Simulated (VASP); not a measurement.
Crystal: Cs2ZnSbCl6.

```
Cs Sb Zn Cl
1.0
     0.00000    5.38066    5.38066
     5.38066    0.00000    5.38066
     5.38066    5.38066    0.00000
Cs Sb Zn Cl
2 1 1 6
Cartesian
  2.6903 2.6903 2.6903
  8.0710 8.0710 8.0710
  0.0000 0.0000 0.0000
  5.3807 5.3807 5.3807
  2.6502 5.3807 5.3807
  5.3807 2.6502 5.3807
  8.1111 5.3807 5.3807
  5.3807 8.1111 5.3807
  5.3807 5.3807 2.6502
  5.3807 5.3807 8.1111
```

- Program: VASP 6.6.1
- Task: relaxation of cell and atoms
- Functional: PBE
- Potentials or basis: VASP PAW PBE potentials, release 64 (Cs_sv, Sb, Zn, Cl)
- Cutoff: 600 eV
- k mesh: 4 × 4 × 4
- Occupations: fermi-dirac, width 0.0312 eV
- Spin: no spin polarisation

At the start: pressure 0.6 GPa; volume 31.16 Å³/atom.

Question: Where does the relaxation end?

Answer: Over 8 steps the energy falls by 11.3 meV/atom and the volume is 30.60 Å³/atom (-1.8 %); space group Fm-3m (No. 225, to 0.1 Å) before and after.

Step by step:
| step | energy change (eV) | largest force (eV/Å) | pressure (GPa) | volume (Å³) |
| --- | --- | --- | --- | --- |
| 1 | 0.0000 | 0.4051 | 0.58 | 311.56 |
| 2 | -0.0447 | 0.2411 | -0.12 | 316.63 |
| 3 | -0.0528 | 0.1490 | -0.53 | 319.98 |
| 4 | -0.0758 | 0.1260 | -0.40 | 316.45 |
| 5 | -0.1111 | 0.0479 | 0.12 | 306.01 |
| 6 | -0.1113 | 0.0368 | 0.19 | 304.93 |
| 7 | -0.1127 | 0.0155 | -0.02 | 306.36 |
| 8 | -0.1128 | 0.0035 | 0.02 | 306.03 |

Final structure:
```cif
data_structure
_symmetry_space_group_name_H-M 'P 1'
_symmetry_Int_Tables_number 1
_cell_length_a 7.5641
_cell_length_b 7.5641
_cell_length_c 7.5641
_cell_angle_alpha 60.000
_cell_angle_beta 60.000
_cell_angle_gamma 60.000
_cell_volume 306.03
loop_
_atom_site_label
_atom_site_type_symbol
_atom_site_fract_x
_atom_site_fract_y
_atom_site_fract_z
_atom_site_occupancy
Cs1 Cs 0.25000 0.25000 0.25000 1
Cs2 Cs 0.75000 0.75000 0.75000 1
Sb1 Sb 0.00000 0.00000 0.00000 1
Zn1 Zn 0.50000 0.50000 0.50000 1
Cl1 Cl 0.74379 0.25621 0.25621 1
Cl2 Cl 0.25621 0.74379 0.25621 1
Cl3 Cl 0.25621 0.74379 0.74379 1
Cl4 Cl 0.74379 0.25621 0.74379 1
Cl5 Cl 0.25621 0.25621 0.74379 1
Cl6 Cl 0.74379 0.74379 0.25621 1
```

Caveat: an odd number of electrons without spin polarisation forces a metal; a magnetic or distorted state may lie lower.

Run time: the PBE cell relaxation behind this (10 atoms in its input) took 22 min on one MPI rank of Intel Xeon Platinum 8488C (Sapphire Rapids). Command: `mpirun -np 1 vasp_std > vasp.out`. The host was shared, so the time is rough.
